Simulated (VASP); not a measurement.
# Fe3Co (P4/mmm) in VASP: a series of runs

Runs on Fe3Co. Level: r2SCAN. Tasks: single point.

All numbers are computed with VASP 6.6.1; they aren't measurements. Logs are shortened: lines on timing, memory, paths and dates and some standing lists are left out, and cuts for length are marked.

### 1 The cell of the first run

The structure is tetragonal, space group P4/mmm (No. 123). Conventional cell: a = 4.024 Å, b = 4.024 Å, c = 2.828 Å, α = 90.00°, β = 90.00°, γ = 90.00°. Fe (site symmetry 4/mmm) has 10 Fe at 2.46 to 2.83 Å and 4 Co at 2.85 Å within 3.2 Å. Fe (site symmetry mmm) has 10 Fe at 2.46 to 2.85 Å and 4 Co at 2.46 Å within 3.2 Å. Within 3.2 Å of Co (site symmetry 4/mmm) lie 12 Fe at 2.46 to 2.85 Å and 2 Co at 2.83 Å.

### 2 Single point, r2SCAN, collinear spin, ferromagnetic start

POSCAR reads:

```
Fe3Co
1.0
    4.0235794450      0.0000000000      0.0000000000
    0.0000000000      4.0235794450      0.0000000000
    0.0000000000      0.0000000000      2.8277051700
Fe Co
3 1
Direct
    0.5000000000      0.5000000000      0.0000000000
    0.5000000000      0.0000000000      0.5000000000
    0.0000000000      0.5000000000      0.5000000000
    0.0000000000      0.0000000000      0.0000000000
```

INCAR.step1 reads:

```
SYSTEM = Fe3Co
PREC = Accurate
ENCUT = 520
ISMEAR = 0
SIGMA = 0.1
LREAL = .False.
LASPH = .True.
NELM = 150
ISPIN = 2
MAGMOM = 2.96 3.16 3.16 2.11
LMAXMIX = 4
NBANDS = 28
GGA = PE
ALGO = Normal
EDIFF = 1E-4
LWAVE = .True.
LCHARG = .False.
```

INCAR.step2 reads:

```
SYSTEM = Fe3Co
PREC = Accurate
ENCUT = 520
EDIFF = 1E-6
ISMEAR = 0
SIGMA = 0.1
LREAL = .False.
LASPH = .True.
NELM = 150
ALGO = Normal
ISIF = 2
LWAVE = .False.
LCHARG = .False.
ISPIN = 2
MAGMOM = 2.96 3.16 3.16 2.11
LORBIT = 11
LMAXMIX = 4
METAGGA = R2SCAN
LMIXTAU = .True.
NBANDS = 28
ISTART = 1
```

KPOINTS reads:

```
Automatic mesh
0
Gamma
  4 4 6
  0 0 0
```

Potentials or basis: VASP PAW PBE potentials, release 64 (Fe, Co).

Command:

```sh
cat potpaw_PBE.64/Fe/POTCAR potpaw_PBE.64/Co/POTCAR > POTCAR
cp INCAR.step1 INCAR
mpirun -np 1 vasp_std > vasp.out
cp INCAR.step2 INCAR
mpirun -np 1 vasp_std > vasp.out
```

OUTCAR:

```text
SYSTEM = Fe3Co
   PREC = Accurate
   ENCUT = 520
   EDIFF = 1E-6
   ISMEAR = 0
   LREAL = .False.
   LASPH = .True.
   NELM = 150
   ISIF = 2
   ISPIN = 2
   LORBIT = 11
   METAGGA = R2SCAN
   ISTART = 1

 ion  position               nearest neighbor table
   1  0.500  0.500  0.000-   2 2.46   3 2.46   2 2.46   3 2.46   2 2.46   2 2.46   3 2.46   3 2.46
                             4 2.85   4 2.85   4 2.85   4 2.85
   2  0.500  0.000  0.500-   1 2.46   4 2.46   1 2.46   4 2.46   1 2.46   1 2.46   4 2.46   4 2.46
                             3 2.85   3 2.85   3 2.85   3 2.85
   3  0.000  0.500  0.500-   1 2.46   4 2.46   1 2.46   4 2.46   4 2.46   4 2.46   1 2.46   1 2.46
                             2 2.85   2 2.85   2 2.85   2 2.85
   4  0.000  0.000  0.000-   2 2.46   3 2.46   2 2.46   3 2.46   3 2.46   3 2.46   2 2.46   2 2.46
                             1 2.85   1 2.85   1 2.85   1 2.85

  LATTYP: Found a simple tetragonal cell.
 ALAT       =     4.0235794450
 C/A-ratio  =     0.7027834814

  Lattice vectors:

 A1 = (   4.0235794450,   0.0000000000,   0.0000000000)
 A2 = (   0.0000000000,   4.0235794450,   0.0000000000)
 A3 = (   0.0000000000,   0.0000000000,   2.8277051700)

Analysis of symmetry for initial positions (statically):
=====================================================================
 Subroutine PRICEL returns:
 Original cell was already a primitive cell.

 Routine SETGRP: Setting up the symmetry group for a
 simple tetragonal supercell.

 Subroutine GETGRP returns: Found 16 space group operations
 (whereof 16 operations were pure point group operations)
 out of a pool of 16 trial point group operations.

The static configuration has the point symmetry D_4h.

Analysis of symmetry for dynamics (positions and initial velocities):
=====================================================================
 Subroutine PRICEL returns:
 Original cell was already a primitive cell.

 Routine SETGRP: Setting up the symmetry group for a
 simple tetragonal supercell.

 Subroutine GETGRP returns: Found 16 space group operations
 (whereof 16 operations were pure point group operations)
 out of a pool of 16 trial point group operations.

The dynamic configuration has the point symmetry D_4h.

Analysis of structural, dynamic, and magnetic symmetry:
=====================================================================
 Subroutine PRICEL returns:
 Original cell was already a primitive cell.

 Routine SETGRP: Setting up the symmetry group for a
 simple tetragonal supercell.

 Subroutine GETGRP returns: Found 16 space group operations
 (whereof 16 operations were pure point group operations)
 out of a pool of 16 trial point group operations.

The overall configuration has the point symmetry D_4h.

 Subroutine INISYM returns: Found 16 space group operations
 (whereof 16 operations are pure point group operations),
 and found     1 'primitive' translations

----------------------------------------------------------------------------------------

                                     Primitive cell

  volume of cell :      45.7783

  direct lattice vectors                    reciprocal lattice vectors
     4.023579445  0.000000000  0.000000000     0.248534921  0.000000000  0.000000000
     0.000000000  4.023579445  0.000000000     0.000000000  0.248534921  0.000000000
     0.000000000  0.000000000  2.827705170     0.000000000  0.000000000  0.353643658

  length of vectors
     4.023579445  4.023579445  2.827705170     0.248534921  0.248534921  0.353643658

  position of ions in fractional coordinates (direct lattice)
     0.500000000  0.500000000  0.000000000
     0.500000000  0.000000000  0.500000000
     0.000000000  0.500000000  0.500000000
     0.000000000  0.000000000  0.000000000

  ion indices of the primitive-cell ions
   primitive index   ion index
                 1           1
                 2           2
                 3           3
                 4           4

----------------------------------------------------------------------------------------

 KPOINTS: Automatic mesh

Automatic generation of k-mesh.
 Grid dimensions read from file:
 generate k-points for:    4    4    6

 Generating k-lattice:

  Cartesian coordinates                     Fractional coordinates (reciprocal lattice)
     0.062133730  0.000000000  0.000000000     0.250000000  0.000000000  0.000000000
     0.000000000  0.062133730  0.000000000     0.000000000  0.250000000  0.000000000
     0.000000000  0.000000000  0.058940610     0.000000000  0.000000000  0.166666667

  Length of vectors
     0.062133730  0.062133730  0.058940610

  Shift w.r.t. Gamma in fractional coordinates (k-lattice)
     0.000000000  0.000000000  0.000000000

 Subroutine IBZKPT returns following result:
 ===========================================

 Found     24 irreducible k-points:

 Following reciprocal coordinates:
            Coordinates               Weight
  0.000000  0.000000  0.000000      1.000000
  0.250000  0.000000  0.000000      4.000000
  0.500000  0.000000  0.000000      2.000000
  0.250000  0.250000  0.000000      4.000000
  0.500000  0.250000  0.000000      4.000000
  0.500000  0.500000  0.000000      1.000000
[... 16 lines left out ...]
  0.500000  0.250000  0.500000      4.000000
  0.500000  0.500000  0.500000      1.000000
   k-points           NKPTS =     24   k-points in BZ     NKDIM =     24   number of bands    NBANDS=     28
   number of dos      NEDOS =    301   number of ions     NIONS =      4
   total plane-waves  NPLWV =  21600
   dimension x,y,z NGX =    30 NGY =   30 NGZ =   24
   dimension x,y,z NGXF=    60 NGYF=   60 NGZF=   48
   ions per type =               3   1
   NGX,Y,Z   is equivalent  to a cutoff of  12.40, 12.40, 14.11 a.u.
   NGXF,Y,Z  is equivalent  to a cutoff of  24.79, 24.79, 28.22 a.u.
 SYSTEM =  Fe3Co
   PREC   = accura    normal or accurate (medium, high low for compatibility)
   ISTART =      1    job   : 0-new  1-cont  2-samecut
   ICHARG =      0    charge: 1-file 2-atom 10-const
   ISPIN  =      2    spin polarized calculation?
   LNONCOLLINEAR =      F non collinear calculations
   LSORBIT =      F    spin-orbit coupling
   LASPH  =      T    aspherical Exc in radial PAW
   ENCUT  =  520.0 eV  38.22 Ry    6.18 a.u.   7.48  7.48  5.26*2*pi/ulx,y,z
   NELM   =    150;   NELMIN=  2; NELMDL=  0     # of ELM steps
   EDIFF  = 0.1E-05   stopping-criterion for ELM
   LREAL  =      F    real-space projection
   EDIFFG = 0.1E-04   stopping-criterion for IOM
   NSW    =      0    number of steps for IOM
   IBRION =     -1    ionic relax: 0-MD 1-quasi-New 2-CG
   NFREE  =      0    steps in history (QN), initial steepest desc. (CG)
   ISIF   =      2    stress and relaxation
   ISYM   =      2    0-nonsym 1-usesym 2-fastsym
   POTIM  = 0.5000    time-step for ionic-motion
   TEBEG  =    0.0;   TEEND  =   0.0 temperature during run
   PSTRESS=    0.0 pullay stress
   NELECT =      33.0000    total number of electrons
   NUPDOWN=      -1.0000    fix difference up-down
   EMIN   =  10.00;   EMAX   =-10.00  energy-range for DOS
   EFERMI =   0.00;   METHOD = LEGACY
   ISMEAR =     0;   SIGMA  =   0.10  broadening in eV -4-tet -1-fermi 0-gaus
   EFERMI_NEDOS =   21; number of points for ismear=-14 and -15
   IALGO  =     38    algorithm
   IMIX   =      4    mixing-type and parameters
     AMIX     =   0.40;   BMIX     =  1.00
     AMIX_MAG =   1.60;   BMIX_MAG =  1.00
  volume/ion in A,a.u.               =      11.44        77.23
  Fermi-wavevector in a.u.,A,eV,Ry     =   1.467888  2.773907 29.316425  2.154696
  Thomas-Fermi vector in A             =   2.583452
   LORBIT       =     11    0 simple, 1 ext, 2 COOP (PROOUT), +10 PAW based schemes
   METAGGA = R2SCAN    functional components
   LHFCALC =     F    Hartree Fock is set to
   AEXX    =    0.0000 exact exchange contribution
   IVDW    =     0    specifies the selected vdW correction
   LEPSILON=     F    determine dielectric tensor
   LRPA    =     F    only Hartree local field effects (RPA)
 spin polarized calculation
 Gauss-broadening in eV      SIGMA  =   0.10
  energy-cutoff  :      520.00
  volume of cell :       45.78
 maximum number of plane-waves:      1248
 NGX is ok and might be reduce to    30

 number of electron      33.0000007 magnetization       9.9300382

 Free energy of the ion-electron system (eV)
  ---------------------------------------------------
  ext. energy  EPLUGINS =         0.00000000
  ---------------------------------------------------
  free energy    TOTEN  =       -56.76390137 eV

  energy without entropy =      -56.74921426  energy(sigma->0) =      -56.75655782

 E-fermi :   6.6776     XC(G=0): -14.2296

 val. band max:        6.6711433593   @ k =   0.0000   0.0000   0.1667
 cond. band min:       6.7418828964   @ k =   0.0000   0.0000   0.5000
 fundamental gap:      0.0707395370
 Fermi energy:         6.6775618824

 spin component 1

 k-point     1 :       0.0000    0.0000    0.0000
  band No.  band energies     occupation
      1      -2.0613      1.00000
      2       1.0959      1.00000
      3       1.1783      1.00000
      4       1.2074      1.00000
      5       1.2320      1.00000
      6       2.5573      1.00000
[... 733 lines left out ...]
     27      13.6862      0.00000
     28      13.7822      0.00000
 Fermi energy:         6.6775618824

 spin component 2

 k-point     1 :       0.0000    0.0000    0.0000
  band No.  band energies     occupation
      1      -2.6409      1.00000
      2       2.8691      1.00000
      3       2.9275      1.00000
      4       3.8445      1.00000
      5       3.8579      1.00000
      6       5.1026      1.00000
[... 733 lines left out ...]
     27      15.7699      0.00000
     28      16.0159      0.00000

------------------------ aborting loop because EDIFF is reached ----------------------------------------

  FORCE on cell =-STRESS in cart. coord.  units (eV):
  Direction    XX          YY          ZZ          XY          YZ          ZX
  --------------------------------------------------------------------------------------
  -------------------------------------------------------------------------------------
  Total        0.4049739      0.4049739      0.3436400      0.0000000      0.0000000      0.0000000
  in kB       14.1735395     14.1735395     12.0269377      0.0000000      0.0000000      0.0000000
  external PRESSURE =      13.4580056 kB  Pullay stress =       0.0000000 kB

 VOLUME and BASIS-vectors are now :
 -----------------------------------------------------------------------------
  energy-cutoff  :      520.00
  volume of cell :       45.78
      direct lattice vectors                 reciprocal lattice vectors
     4.023579445  0.000000000  0.000000000     0.248534921  0.000000000  0.000000000
     0.000000000  4.023579445  0.000000000     0.000000000  0.248534921  0.000000000
     0.000000000  0.000000000  2.827705170     0.000000000  0.000000000  0.353643658

 POSITION                                       TOTAL-FORCE (eV/Angst)
 -----------------------------------------------------------------------------------
      2.01179      2.01179      0.00000         0.000000      0.000000      0.000000
      2.01179      0.00000      1.41385         0.000000      0.000000      0.000000
      0.00000      2.01179      1.41385         0.000000      0.000000      0.000000
      0.00000      0.00000      0.00000         0.000000      0.000000      0.000000
 -----------------------------------------------------------------------------------
    total drift:                                0.000000      0.000000     -0.000000

  FREE ENERGIE OF THE ION-ELECTRON SYSTEM (eV)
  ---------------------------------------------------
  free  energy   TOTEN  =       -56.7639013690 eV

  energy  without entropy=      -56.7492142646  energy(sigma->0) =      -56.75655782

 total charge

# of ion       s       p       d       tot
------------------------------------------
    1        0.491   0.557   6.223   7.271
    2        0.488   0.564   6.156   7.208
    3        0.488   0.564   6.156   7.208
    4        0.508   0.560   7.208   8.276
--------------------------------------------------
tot          1.975   2.244  25.743  29.962

 magnetization (x)

# of ion       s       p       d       tot
------------------------------------------
    1       -0.004  -0.099   2.773   2.671
    2       -0.001  -0.097   2.925   2.826
    3       -0.001  -0.097   2.925   2.826
    4       -0.018  -0.115   1.978   1.845
--------------------------------------------------
tot         -0.023  -0.409  10.601  10.169
```

Run time: 7 min. Hardware: 1 thread of Intel Xeon 8259CL, shared host; peak memory 0.18 GiB.

Results:

| Item | Value |
| --- | --- |
| Free energy | -56.7639 eV |
| Pressure | 1.3 GPa |
| Net moment | 9.93 μB per cell |
| Site moments | Fe +2.67, +2.83 (each value once); Co +1.84 μB |
| Valence electrons inside the program's atomic spheres | Fe 7.27, 7.21 (each value once); Co 8.28 |

Caveat: the k points lie up to 0.39 Å⁻¹ apart; the PAW data sets were made with another functional, which shifts forces and pressure a little.

### 3 Single point, r2SCAN, collinear spin, ferromagnetic start

POSCAR is that of step 2.

INCAR.step1 reads:

```
PREC = Accurate
ENCUT = 520
ISMEAR = 0
SIGMA = 0.01
LREAL = False
LASPH = True
NELM = 150
ISPIN = 2
MAGMOM = 2.96 3.16 3.16 2.11
LMAXMIX = 4
NBANDS = 28
GGA = PE
ALGO = Normal
EDIFF = 1E-4
LWAVE = True
LCHARG = False
```

INCAR.step2 reads:

```
PREC = Accurate
ENCUT = 520
EDIFF = 1E-6
ISMEAR = 0
SIGMA = 0.01
LREAL = False
LASPH = True
NELM = 150
ALGO = Normal
ISIF = 2
LWAVE = False
LCHARG = False
ISPIN = 2
MAGMOM = 2.96 3.16 3.16 2.11
LORBIT = 11
LMAXMIX = 4
METAGGA = R2SCAN
LMIXTAU = True
NBANDS = 28
ISTART = 1
```

KPOINTS reads:

```
Automatic mesh
0
Gamma
  5 5 7
```

Potentials or basis: VASP PAW PBE potentials, release 64 (Fe, Co).

Command:

```sh
cat potpaw_PBE.64/Fe/POTCAR potpaw_PBE.64/Co/POTCAR > POTCAR
cp INCAR.step1 INCAR
mpirun -np 1 vasp_std > vasp.out
cp INCAR.step2 INCAR
mpirun -np 1 vasp_std > vasp.out
```

Wall time 6.5 min (1 thread of Intel Xeon 8259CL, shared host); peak memory 0.18 GiB.

The run converged. Its results:

* Free energy: -56.8132 eV
* Pressure: 0.1 GPa
* Net moment: 9.78 μB per cell
* Site moments: Fe +2.61, +2.79 (each value once); Co +1.82 μB
* Valence electrons inside the program's atomic spheres: Fe 7.27, 7.21 (each value once); Co 8.27

Stress tensor (GPa, compression positive):
```
 0.25  0.00  0.00
 0.00  0.25  0.00
 0.00  0.00 -0.34
```

Levels at points of the mesh, in eV from the Fermi level:
Spin up:
```csv
k point,band 19,band 20,band 21,band 22,band 23,band 24
"(0.00, 0.00, 0.00)",-0.87,-0.52,-0.52,0.38,0.38,6.76
```
Spin down:
```csv
k point,band 10,band 11,band 12,band 13,band 14,band 15
"(0.00, 0.00, 0.00)",-0.17,-0.16,-0.16,1.71,1.88,1.94
```

Caveat: the PAW data sets were made with another functional, which shifts forces and pressure a little.

[end of part 1 of 2]
